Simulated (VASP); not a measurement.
A run of VASP 6.6.1 is set up as follows.

Contents of INCAR:

```
PREC = Accurate
ENCUT = 520
EDIFF = 1E-6
ISMEAR = 0
SIGMA = 0.01
LREAL = Auto
LASPH = True
NELM = 120
ALGO = Normal
ISIF = 2
LWAVE = False
LCHARG = True
GGA = PE
LELF = True
LVHAR = True
NBANDS = 84
NELECT = 124.0
GGA_COMPAT = False
```

Contents of KPOINTS:

```
Automatic mesh
0
Gamma
  1 1 1
  0.25 0.25 0.25
```

POSCAR

```
Mg16HO15
1.0
   -4.2543812303      4.2543812303      4.2543812303
    4.2543812303     -4.2543812303      4.2543812303
    4.2543812303      4.2543812303     -4.2543812303
Mg O H
16 15 1
Direct
    0.0022926352     -0.0035833829      0.0030153614
    0.0026984959      0.2469305959      0.7520205146
   -0.0034602417      0.4935437480      0.5001510073
   -0.0038782037      0.7436262756      0.2487334277
    0.2475490943     -0.0049314873      0.7515671679
    0.2562054362      0.2411977687      0.5001398888
    0.2483596590      0.4952828366      0.2490722417
    0.2480083795      0.7436377138     -0.0031464145
    0.4993689219     -0.0214976548      0.5000750875
    0.4994064544      0.2412517357      0.2569581168
    0.4994296909      0.4935710212     -0.0027123514
    0.4994429056      0.7463937789      0.7511861826
    0.7508272342     -0.0049373859      0.2482717586
    0.7512831082      0.2469379876      0.0034278596
    0.7426038092      0.4843984140      0.7433398822
    0.7504580221      0.7463894400      0.5001556525
   -0.0018005596     -0.0042663845      0.5001442759
    0.0006925265      0.2469196611      0.2534193316
    0.0006421865      0.4969429359      0.0013676680
   -0.0018533504      0.7456463723      0.7521376098
    0.2427225149     -0.0201460546      0.2434473878
    0.2526830579      0.2469099702      0.0014091493
    0.2474502660      0.4936631356      0.7468260869
    0.2230607531      0.7457954923      0.5001557653
    0.4994163297     -0.0042720585     -0.0010761590
    0.4994071231      0.2365384753      0.7568174399
    0.4994296918      0.7458124840      0.2238128662
    0.7757775054      0.0221282761      0.7765055931
    0.7560892648      0.2365570266      0.5001328286
    0.7461176528      0.4936521362      0.2481809697
    0.7514159320      0.7456679997     -0.0011242958
    0.4993944265      0.6983614976      0.5001224003
```

Potentials or basis: VASP PAW PBE potentials, release 64 (Mg, O, H).

Command:

```sh
$ cat potpaw_PBE.64/Mg/POTCAR potpaw_PBE.64/O/POTCAR potpaw_PBE.64/H/POTCAR > POTCAR
$ mpirun -np 1 vasp_std > vasp.out
```

**Question.** Predict the largest force.

**Answer.** 0.014 eV/Å.

Forces in eV/Å, atoms in the order of the input:
```
Mg   0.000 -0.001  0.000
Mg   0.001 -0.004 -0.001
Mg   0.000 -0.001  0.002
Mg   0.003  0.001  0.004
Mg  -0.003 -0.002  0.003
Mg  -0.001  0.001 -0.001
Mg   0.005 -0.001  0.002
Mg   0.003  0.001  0.004
Mg   0.003  0.001  0.000
Mg  -0.004  0.003 -0.001
Mg   0.001 -0.002  0.001
Mg   0.002 -0.003  0.001
Mg   0.004 -0.002 -0.001
Mg  -0.003 -0.002  0.001
Mg  -0.001  0.001  0.000
Mg   0.002 -0.002  0.002
O    0.001 -0.001 -0.002
O    0.000 -0.006 -0.007
O    0.001  0.001  0.000
O    0.000  0.008  0.004
O   -0.001 -0.005 -0.002
O   -0.007 -0.005  0.001
O    0.008  0.003 -0.011
O   -0.004  0.003 -0.003
O    0.000 -0.001  0.000
O    0.006  0.001 -0.001
O   -0.004  0.002 -0.005
O   -0.003  0.000 -0.004
O   -0.003  0.005  0.005
O   -0.010 -0.001  0.007
O    0.003  0.009 -0.001
H    0.002 -0.002  0.002
```

Caveat: the k points lie up to 1.04 Å⁻¹ apart, too coarse for converged energies, forces and pressures; the cell carries a net charge on a neutralising background, which shifts energy and pressure.

The PBE single point behind this (32 atoms in its input) needed 88 s (wall time) on one MPI rank of Intel Xeon 8481C. The host was shared with other jobs.
